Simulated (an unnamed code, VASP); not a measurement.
# One calculation of Al, two programs

Contents of INCAR:

```
SYSTEM = Al
PREC = Accurate ; ENCUT = 520
EDIFF = 1E-6 ; ISMEAR = -1
SIGMA = 0.1 ; LREAL = .FALSE.
LASPH = .TRUE. ; NELM = 60
ALGO = Normal ; ISIF = 2
LWAVE = .FALSE. ; LCHARG = .FALSE.
NBANDS = 8
```

KPOINTS

```
regular mesh
0
G
  22 22 22
  0 0 0
```

File POSCAR:

```
Al
1.0
    0.0000000000      2.0682836272      2.0682836272
    2.0682836272      0.0000000000      2.0682836272
    2.0682836272      2.0682836272      0.0000000000
Al
1
Direct
    0.0000000000      0.0000000000      0.0000000000
```

Input for the unnamed code:

```yaml
crystal:
  lattice:
    - [0.0, 2.0682836268, 2.0682836268]
    - [2.0682836268, 0.0, 2.0682836268]
    - [2.0682836268, 2.0682836268, 0.0]
  atoms:
    - { symbol: Al, position: [0.0, 0.0, 0.0] }
hamiltonian:
  xc: lda
  pseudopotentials:
    kind: paw
    paw:
      Al: "pseudopotentials/Al.paw"
basis:
  ecutwfc: 420
  fft_grid_basis: typed
kpoints:
  mp_grid: { grid: [22, 22, 22], shift: [0, 0, 0] }
magnetization:
  spin_polarized: false
scf:
  occupations: { method: fermi_dirac, width: 0.1 }
output:
  stress: true
```

Alike in both runs: task single point; functional LDA; k mesh 22 × 22 × 22; occupations fermi-dirac, width 0.1 eV; no spin polarisation.

|  | VASP | unnamed code |
| --- | --- | --- |
| version | VASP 6.6.1 | unnamed code |
| potentials or method | VASP PAW LDA potentials, release 64 (Al), cutoff 520 eV | plane waves (420 eV) with PAW, scalar-relativistic |
| valence electrons in the cell | 3 | 3 |

|  | VASP | unnamed code | unnamed code less VASP |
| --- | --- | --- | --- |
| pressure (GPa) | -7.3 | -7.3 | -0.02 |

LDA's correlation is that of Perdew and Zunger in VASP and of Perdew and Wang (1992) in the unnamed code.
